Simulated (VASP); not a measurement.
## TaSnO: relaxation of cell and atoms with PBE

Crystal: TaSnO.

```
Ta Sn O
1.0
     3.48586    0.00000    0.00000
     0.00000    3.48586    0.00000
     0.00000    0.00000    4.46669
Ta Sn O
1 1 1
Direct
  0.00000 0.00000 0.06348
  0.50000 0.50000 0.40834
  0.00000 0.00000 0.69777
```

The cell was generated, and may not be a known phase.

| Item | Value |
| --- | --- |
| Program | VASP 6.6.1 |
| Task | relaxation of cell and atoms |
| Functional | PBE |
| Potentials or basis | VASP PAW PBE potentials, release 64 (Ta_pv, Sn_d, O) |
| Cutoff | 600 eV |
| k mesh | 6 × 6 × 5 |
| Occupations | gaussian, width 0.2 eV |
| Spin | no spin polarisation |
| Dipole correction | no |
| Further INCAR settings | ALGO = Normal; EDIFF = 1e-07; IBRION = 2; EDIFFG = -0.08; NSW = 36; ISIF = 3 |

```yaml
Relaxed_volume: 21.10 Å³/atom
Relaxed_cell: a = 4.048 Å, b = 4.048 Å, c = 3.863 Å, α = 90.00°, β = 90.00°, γ = 90.00°
Space_group_after_relaxing_to_0.1_Å: P4mm (No. 99)
Pressure_after_relaxing: 0.1 GPa
Largest_force_after_relaxing: 0.039 eV/Å
Band_gap_on_the_k_mesh: zero (an odd number of electrons rules out a gap without spin polarisation)
```

Forces in eV/Å, atoms in the order of the input:
```
Ta   0.000  0.000  0.039
Sn   0.000  0.000 -0.031
O    0.000  0.000 -0.008
```

Stress tensor (GPa, compression positive):
```
 0.44  0.00  0.00
 0.00  0.44  0.00
 0.00  0.00 -0.54
```

Final structure:
```
CELL_PARAMETERS angstrom
4.04799 0.00000 0.00000
0.00000 4.04799 0.00000
0.00000 0.00000 3.86348
ATOMIC_POSITIONS crystal
Ta 0.00000 0.00000 0.21577
Sn 0.50000 0.50000 0.23525
O 0.00000 0.00000 0.71856
```

Levels at points of the mesh, in eV from the Fermi level:
| k point | band 13 | band 14 | band 15 | band 16 | band 17 | band 18 |
| --- | --- | --- | --- | --- | --- | --- |
| (0.00, 0.00, 0.00) | -3.98 | -1.53 | 0.21 | 0.60 | 0.60 | 1.54 |
| (0.50, 0.00, 0.00) | -3.90 | -3.65 | -2.31 | -0.68 | 0.65 | 0.76 |
| (0.50, 0.50, 0.00) | -3.87 | -0.97 | -0.97 | 0.08 | 0.08 | 0.52 |

Wall time 14 min on 1 thread of Intel(R) Xeon(R) Platinum 8375C CPU @ 2.90GHz (Ice Lake) (shared host), peak memory 0.21 GiB.

Caveat: the volume moved by over 15 % at a fixed basis, so the end points are rough; spin-orbit coupling is left out, which moves the levels of the heavy elements; the relaxation stopped at a loose force limit of 0.08 eV/Å, so its end isn't a converged minimum.
